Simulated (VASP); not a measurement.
# Al3InAs4 (P1) in VASP: notebook, part 3 of 3

VASP 6.6.1. Earlier steps stand in the parts before.

### 4 Single point, HSE06

The input, POSCAR:

```
Al3InAs4
1.0
   11.5432180000      0.0000000000      0.0000000000
    0.0000000000     11.5432180000      0.0000000000
    0.0000000000      0.0000000000     11.5432180000
Al As In
24 32 8
Direct
    0.0003470000      0.9958480000      0.9989860000
    0.9974770000      0.0003230000      0.4992980000
    0.0002800000      0.5038080000      0.9997390000
    0.9981250000      0.4971630000      0.4995330000
    0.4993370000      0.9930760000      0.9971660000
    0.5025320000      0.9999020000      0.5018040000
    0.5002000000      0.5051120000      0.9969640000
    0.5020640000      0.5004570000      0.5023740000
    0.2478990000      0.2500970000      0.5057020000
    0.2496190000      0.7501350000      0.9959990000
    0.7521970000      0.2501870000      0.4985450000
    0.7501240000      0.7504410000      0.0039920000
    0.7498370000      0.7503950000      0.4965840000
    0.2497880000      0.0005630000      0.7502430000
    0.2491080000      0.5004560000      0.7496650000
    0.7514000000      0.9966970000      0.2513590000
    0.7527280000      0.5049840000      0.2519810000
    0.9964230000      0.2497400000      0.2532870000
    0.0041190000      0.2493950000      0.7460760000
    0.9945350000      0.7496870000      0.2475790000
    0.0018300000      0.7499860000      0.7506890000
    0.4962080000      0.2498300000      0.7455340000
    0.5060030000      0.7501330000      0.2476260000
    0.4985800000      0.7496000000      0.7513620000
    0.1118990000      0.1259030000      0.1238890000
    0.1253220000      0.1219360000      0.6248790000
    0.1193340000      0.6336800000      0.1189090000
    0.1182540000      0.6174490000      0.6301690000
    0.6245900000      0.1092940000      0.1242860000
    0.6212480000      0.1325980000      0.6182630000
    0.6276880000      0.6237160000      0.1245450000
    0.6196230000      0.6335990000      0.6193540000
    0.3820300000      0.3813550000      0.1200270000
    0.3731430000      0.3776080000      0.6248200000
    0.3791220000      0.8667910000      0.1196260000
    0.3826870000      0.8831950000      0.6337840000
    0.8823590000      0.3848950000      0.1334480000
    0.8796900000      0.3678880000      0.6202860000
    0.8738150000      0.8758230000      0.1248440000
    0.8803810000      0.8673870000      0.6186240000
    0.3745120000      0.1259180000      0.3889000000
    0.3812990000      0.1177190000      0.8685570000
    0.3886390000      0.6278350000      0.3762710000
    0.3729980000      0.6251770000      0.8728230000
    0.8725000000      0.1238100000      0.3749400000
    0.8887420000      0.1261540000      0.8743630000
    0.8761990000      0.6256410000      0.3761960000
    0.8802080000      0.6341960000      0.8823290000
    0.1203550000      0.3681240000      0.3810140000
    0.1176950000      0.3825110000      0.8676890000
    0.1116490000      0.8724520000      0.3743420000
    0.1267950000      0.8756990000      0.8733720000
    0.6360880000      0.3848700000      0.3832390000
    0.6127960000      0.3741970000      0.8730640000
    0.6258320000      0.8760860000      0.3750730000
    0.6219090000      0.8661310000      0.8795730000
    0.2490880000      0.2507800000      0.9953500000
    0.2507680000      0.7517610000      0.5051560000
    0.7522430000      0.2515360000      0.0032560000
    0.2492490000      0.9996270000      0.2501300000
    0.2480900000      0.5039610000      0.2517630000
    0.7505590000      0.9995670000      0.7488510000
    0.7511860000      0.5033130000      0.7492570000
    0.5063610000      0.2508400000      0.2550030000
```

The input, INCAR.step1:

```
SYSTEM = Al3InAs4
PREC = Accurate
ENCUT = 400
EDIFF = 1E-5
ISMEAR = -1
SIGMA = 0.05
LREAL = Auto
LASPH = .TRUE.
NELM = 120
ALGO = Normal
ISIF = 2
LWAVE = .TRUE.
LCHARG = .FALSE.
GGA = PE
ISYM = -1
NBANDS = 206
GGA_COMPAT = .FALSE.
KPAR = 1
```

The input, INCAR.step2:

```
SYSTEM = Al3InAs4
PREC = Accurate
ENCUT = 400
EDIFF = 1E-6
ISMEAR = -1
SIGMA = 0.05
LREAL = Auto
LASPH = .TRUE.
NELM = 120
ALGO = Normal
ISIF = 2
LWAVE = .FALSE.
LCHARG = .FALSE.
GGA = PE
LHFCALC = .TRUE.
HFSCREEN = 0.2079
PRECFOCK = Fast
ISTART = 1
ISYM = -1
NBANDS = 206
GGA_COMPAT = .FALSE.
KPAR = 1
```

The input, KPOINTS:

```
explicit points
1
Reciprocal
  0.25000000   0.25000000   0.25000000 1
```

Potentials or basis: VASP PAW PBE potentials, release 64 (Al, As, In_d).

On the command line:

```console
$ cat potpaw_PBE.64/Al/POTCAR potpaw_PBE.64/As/POTCAR potpaw_PBE.64/In_d/POTCAR > POTCAR
$ cp INCAR.step1 INCAR
$ mpirun -np 4 vasp_std > vasp.out
$ cp INCAR.step2 INCAR
$ mpirun -np 4 vasp_std > vasp.out
```

OUTCAR:

```text
SYSTEM = Al3InAs4
   PREC = Accurate
   ENCUT = 400
   EDIFF = 1E-6
   ISMEAR = -1
   LREAL = Auto
   LASPH = .TRUE.
   NELM = 120
   ISIF = 2
   GGA = PE
   LHFCALC = .TRUE.
   HFSCREEN = 0.2079
   PRECFOCK = Fast
   ISTART = 1
   ISYM = -1

 ion  position               nearest neighbor table
   1  0.000  0.996  0.999-  25 2.45  46 2.45  52 2.48  39 2.48
   2  0.997  0.000  0.499-  51 2.45  40 2.47  45 2.48  26 2.50
   3  0.000  0.504  1.000-  48 2.45  27 2.46  37 2.47  50 2.47
   4  0.998  0.497  0.500-  38 2.46  49 2.47  28 2.47  47 2.49
   5  0.499  0.993  0.997-  56 2.45  29 2.46  35 2.46  42 2.48
   6  0.503  1.000  0.502-  41 2.45  30 2.46  36 2.46  55 2.49
[... 56 lines left out ...]
  63  0.751  0.503  0.749-  54 2.61  32 2.61  48 2.62  38 2.62
  64  0.506  0.251  0.255-  33 2.60  41 2.60  29 2.61  53 2.61

IMPORTANT INFORMATION: All symmetrisations will be switched off!
NOSYMM: (Re-)initialisation of all symmetry stuff for point group C_1.

----------------------------------------------------------------------------------------

                                     Primitive cell
[... 237 lines left out ...]
  band No.  band energies     occupation
      1     -12.3111      2.00000
      2     -12.2900      2.00000
      3     -12.2798      2.00000
      4     -12.2714      2.00000
      5     -12.2572      2.00000
      6     -12.2528      2.00000
[... 172 lines left out ...]
    179       6.9525      0.00000
    180       7.0070      0.00000
 [bands above 180 left out]

------------------------ aborting loop because EDIFF is reached ----------------------------------------

  FORCE on cell =-STRESS in cart. coord.  units (eV):
  Direction    XX          YY          ZZ          XY          YZ          ZX
  --------------------------------------------------------------------------------------
  -------------------------------------------------------------------------------------
  Total        1.5955946      1.5440215      1.4524293     -4.6224140     -4.6730280     -4.6039640
  in kB        1.6620820      1.6083599      1.5129511     -4.8150271     -4.8677501     -4.7958083
  external PRESSURE =       1.5944643 kB  Pullay stress =       0.0000000 kB

 VOLUME and BASIS-vectors are now :
 -----------------------------------------------------------------------------
  energy-cutoff  :      400.00
  volume of cell :     1538.09
      direct lattice vectors                 reciprocal lattice vectors
    11.543218000  0.000000000  0.000000000     0.086630955  0.000000000  0.000000000
     0.000000000 11.543218000  0.000000000     0.000000000  0.086630955  0.000000000
     0.000000000  0.000000000 11.543218000     0.000000000  0.000000000  0.086630955

 POSITION                                       TOTAL-FORCE (eV/Angst)
 -----------------------------------------------------------------------------------
      0.00401     11.49529     11.53151        -0.004572      0.031121      0.002351
     11.51409      0.00373      5.76351         0.003430     -0.027438     -0.010269
      0.00323      5.81557     11.54021         0.002840      0.028882      0.000252
     11.52157      5.73886      5.76622        -0.000635     -0.014840      0.017562
      5.76396     11.46329     11.51050         0.014430     -0.021837      0.001776
      5.80084     11.54209      5.79243        -0.011412      0.028852      0.011614
[... 56 lines left out ...]
      8.67110      5.80985      8.64884        -0.005711     -0.004941     -0.002383
      5.84504      2.89550      2.94356        -0.005089      0.000810     -0.007307
 -----------------------------------------------------------------------------------
    total drift:                               -0.003376     -0.050584     -0.005564

  FREE ENERGIE OF THE ION-ELECTRON SYSTEM (eV)
  ---------------------------------------------------
  free  energy   TOTEN  =      -336.8510440237 eV

  energy  without entropy=     -336.8510440236  energy(sigma->0) =     -336.85104402
```

OUTCAR.step1:

```text
SYSTEM = Al3InAs4
   PREC = Accurate
   ENCUT = 400
   EDIFF = 1E-5
   ISMEAR = -1
   LREAL = Auto
   LASPH = .TRUE.
[... 515 lines left out ...]
      5.80084     11.54209      5.79243         0.001270      0.001078      0.000432
[... 56 lines left out ...]
      8.67110      5.80985      8.64884         0.011701      0.003584      0.002273
      5.84504      2.89550      2.94356         0.009024      0.003083      0.003166
 -----------------------------------------------------------------------------------
    total drift:                               -0.002477     -0.053445     -0.004614

  FREE ENERGIE OF THE ION-ELECTRON SYSTEM (eV)
  ---------------------------------------------------
  free  energy   TOTEN  =      -286.0236206673 eV

  energy  without entropy=     -286.0236206360  energy(sigma->0) =     -286.02362065
```

Run time: 19 min. Hardware: 4 MPI ranks of AMD EPYC 7R13 (Zen 3), shared host; peak memory 0.82 GiB.

Results:

```
Free energy            : -336.8510 eV
Pressure               : 0.2 GPa
Largest force          : 0.042 eV/Å
Band gap on the k mesh : 2.62 eV
```

Forces on the atoms (eV/Å):
```
Al  -0.005  0.031  0.002
Al   0.003 -0.027 -0.010
Al   0.003  0.029  0.000
Al  -0.001 -0.015  0.018
Al   0.014 -0.022  0.002
Al  -0.011  0.029  0.012
Al  -0.012 -0.030  0.004
Al   0.011  0.037 -0.011
Al   0.005 -0.008 -0.006
Al   0.003 -0.003  0.004
Al   0.005  0.011  0.008
Al   0.003  0.004 -0.005
Al   0.005 -0.001  0.007
Al   0.026 -0.003 -0.002
Al  -0.019  0.003  0.000
Al  -0.012  0.002 -0.013
Al   0.016  0.005  0.017
Al   0.006 -0.002  0.001
Al  -0.011  0.006  0.004
Al   0.003  0.017  0.007
Al  -0.004 -0.007 -0.002
Al   0.005  0.004  0.006
Al  -0.005 -0.009  0.008
Al   0.008  0.012  0.001
As  -0.012  0.001  0.028
As   0.006  0.025  0.008
As  -0.006  0.010 -0.010
As   0.002 -0.007  0.019
As   0.017 -0.007  0.020
As  -0.006  0.015 -0.015
As   0.010  0.014  0.001
As  -0.012  0.009 -0.003
As   0.016  0.025 -0.020
As  -0.006 -0.012  0.004
As   0.025  0.001 -0.024
As  -0.013 -0.014 -0.010
As  -0.011 -0.002  0.004
As   0.022 -0.015 -0.017
As  -0.003 -0.020  0.005
As   0.009 -0.004 -0.003
As  -0.008 -0.013  0.015
As  -0.001 -0.008 -0.013
As   0.019 -0.019 -0.011
As   0.001  0.005 -0.001
As  -0.008  0.012 -0.002
As   0.016 -0.022 -0.011
As  -0.027 -0.004 -0.031
As  -0.006 -0.015  0.003
As  -0.007 -0.015  0.022
As   0.004  0.014 -0.014
As  -0.018  0.027  0.013
As   0.000 -0.002  0.004
As   0.005 -0.012 -0.006
As  -0.023  0.026  0.021
As   0.004 -0.012 -0.013
As  -0.013 -0.012  0.026
In   0.000  0.001 -0.004
In  -0.003  0.000 -0.006
In  -0.005 -0.004 -0.008
In  -0.016 -0.008  0.003
In   0.012 -0.006 -0.010
In   0.004 -0.007 -0.004
In  -0.006 -0.005 -0.002
In  -0.005  0.001 -0.007
```

Levels at points of the mesh, in eV from the valence-band top:
```tsv
k point	band 165	band 166	band 167	band 168	band 169	band 170	band 171	band 172
(0.25, 0.25, 0.25)	-0.45	-0.35	-0.05	0.00	2.62	2.66	2.68	2.78
```

Caveat: the PAW data sets were made with another functional, which shifts forces and pressure a little; spin-orbit coupling is left out, which moves the levels of the heavy elements; a shifted mesh leaves out Γ, where band edges can lie.

### 5 The runs side by side

| task | level | cell | cutoff (eV) | grid for exact exchange (PRECFOCK) | share of exact exchange | screening parameter | gap on the mesh (eV) | pressure (GPa) | largest force (eV/Å) |
| --- | --- | --- | --- | --- | --- | --- | --- | --- | --- |
| single point | PBEsol | a = 11.543 Å, 64 atoms, atomic positions A | 520 | - | - | - | 1.82 | 0.2 | 0.09 |
| relaxation of volume and atoms at fixed shape | PBEsol | relaxed from a = 11.555 Å, 64 atoms, atomic positions B | 600 | - | - | - | 1.83 | 0.0 | 0.02 |
| single point | HSE06 | a = 11.543 Å, 64 atoms, atomic positions A | 400 | Fast | 0.25 | 0.2079 1/Å | 2.62 | 0.2 | 0.04 |

Alike in all rows: potentials or basis VASP PAW PBE potentials, release 64 (Al, As, In_d); no spin polarisation; k mesh 1 × 1 × 1, shifted; smearing fermi-dirac 0.05 eV.

Caveats: the PAW data sets were made with another functional, which shifts forces and pressure a little; spin-orbit coupling is left out, which moves the levels of the heavy elements; a shifted mesh leaves out Γ, where band edges can lie.

Absolute energies hang on the potentials; compare differences alone.
